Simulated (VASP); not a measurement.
LiCl:

```
CELL_PARAMETERS angstrom
0.00000 2.66350 2.66350
2.66350 0.00000 2.66350
2.66350 2.66350 0.00000
ATOMIC_POSITIONS crystal
Cl 0.50000 0.50000 0.50000
Li 0.00000 0.00000 0.00000
```

```yaml
Program: VASP 6.6.1
Task: relaxation of cell and atoms
Functional: r2SCAN
Potentials_or_basis: VASP PAW PBE potentials, release 64 (Cl, Li_sv)
Cutoff: 830 eV
k_mesh: 6 × 6 × 6
Occupations: gaussian, width 0.1 eV
Spin: no spin polarisation
```

At the start: pressure -3.5 GPa; volume 18.90 Å³/atom.

Question: How do energy, volume and symmetry change on relaxing?

Answer: Over 19 steps the energy falls by 32.4 meV/atom and the volume is 16.49 Å³/atom (-12.7 %); space group Fm-3m (No. 225, to 0.1 Å) before and after.

The path:
```
step  energy change (eV)  largest force (eV/Å)  pressure (GPa)  volume (Å³)
   1              0.0000                0.0000           -3.52        37.79
   2             -0.0426                0.0000           -2.42        35.56
   3             -0.0632                0.0000           -0.64        33.57
   4             -0.0647                0.0000            0.07        32.92
   5             -0.0647                0.0000           -0.04        33.01
   6             -0.0647                0.0000           -0.04        33.01
   7             -0.0647                0.0000           -0.04        33.01
   8             -0.0647                0.0000           -0.04        33.01
   9             -0.0647                0.0000           -0.04        33.01
  10             -0.0647                0.0000           -0.04        33.01
  11             -0.0647                0.0000           -0.04        33.01
  12             -0.0647                0.0000           -0.04        33.01
  13             -0.0647                0.0000           -0.04        33.01
  14             -0.0647                0.0000           -0.04        33.01
  15             -0.0647                0.0000           -0.04        33.01
  16             -0.0647                0.0000           -0.03        33.01
  17             -0.0647                0.0000           -0.03        33.00
  18             -0.0647                0.0000           -0.02        33.00
  19             -0.0647                0.0000           -0.01        32.98
```

Final structure:
```cif
data_structure
_symmetry_space_group_name_H-M 'P 1'
_symmetry_Int_Tables_number 1
_cell_length_a 3.5997
_cell_length_b 3.5997
_cell_length_c 3.5997
_cell_angle_alpha 60.000
_cell_angle_beta 60.000
_cell_angle_gamma 60.000
_cell_volume 32.98
loop_
_atom_site_label
_atom_site_type_symbol
_atom_site_fract_x
_atom_site_fract_y
_atom_site_fract_z
_atom_site_occupancy
Cl1 Cl 0.50000 0.50000 0.50000 1
Li1 Li 0.00000 0.00000 0.00000 1
```

Caveat: the PAW data sets were made with another functional, which shifts forces and pressure a little.

Time and hardware: the r2SCAN cell relaxation behind this (2 atoms in its input) took 9.9 min (wall time) on one MPI rank of Intel Xeon (Emerald Rapids). Command: `mpirun -np 1 vasp_std > vasp.out`. The host was shared, so the time is rough.
